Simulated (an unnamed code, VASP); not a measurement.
## One calculation of SnO2, two programs

```xyz
12
Lattice="4.7883 0.0000 0.0000 0.0000 5.8226 0.0000 0.0000 0.0000 5.3071" Properties=species:S:1:pos:R:3 pbc="T T T"
Sn    2.3941    3.8733    3.9803
Sn    0.0000    4.8605    1.3268
Sn    2.3941    1.9493    1.3268
Sn    0.0000    0.9620    3.9803
O     3.4958    3.5359    0.4160
O     1.1017    5.1979    4.8911
O     3.6866    5.1979    3.0695
O     1.2924    3.5359    2.2376
O     3.4958    2.2867    3.0695
O     1.1017    0.6246    2.2376
O     3.6866    0.6246    0.4160
O     1.2924    2.2867    4.8911
```

Alike in both runs: task relaxation of cell and atoms; functional PBE; k mesh 6 × 6 × 6; occupations gaussian, width 0.02 eV; no spin polarisation.

```csv
,VASP,unnamed code
version,VASP 6.6.1,unnamed code
potentials or method,"VASP PAW PBE potentials, release 64 (Sn_d, O)","scalar-relativistic, plane waves, PAW"
plane-wave cutoff (eV),600,420
valence electrons in the cell,104,104
```

|  | VASP | unnamed code | unnamed code less VASP |
| --- | --- | --- | --- |
| gap on the k mesh at the Fermi level, each at its own relaxed structure (eV) | 0.96 | 1.00 | +0.038 |
| relaxed volume (Å³/atom) | 12.36 | 12.33 | -0.028 |
| relaxed length of the cell vector where the two differ most in proportion (Å) | 5.311 | 5.306 | -0.0053 |

How long it took:

|  | VASP | unnamed code |
| --- | --- | --- |
| wall time | not given | 158 s |
| run on | 4 cores (one MPI rank each) | 1 thread |
| processor | virtual AMD Turin | Arm Neoverse V1 |
| launch command | `mpirun -np 4 vasp_std > vasp.out` | `dft run input.yaml --threads 1 --pin off --max-ram 2560MiB --backend cpu --events-out ev --progress --plain --runs-dir out` |

Each time is that of a single run on a shared host, so it is rough. The unnamed code's time covers its whole relaxation, of 4 steps. The unnamed code was a development build.
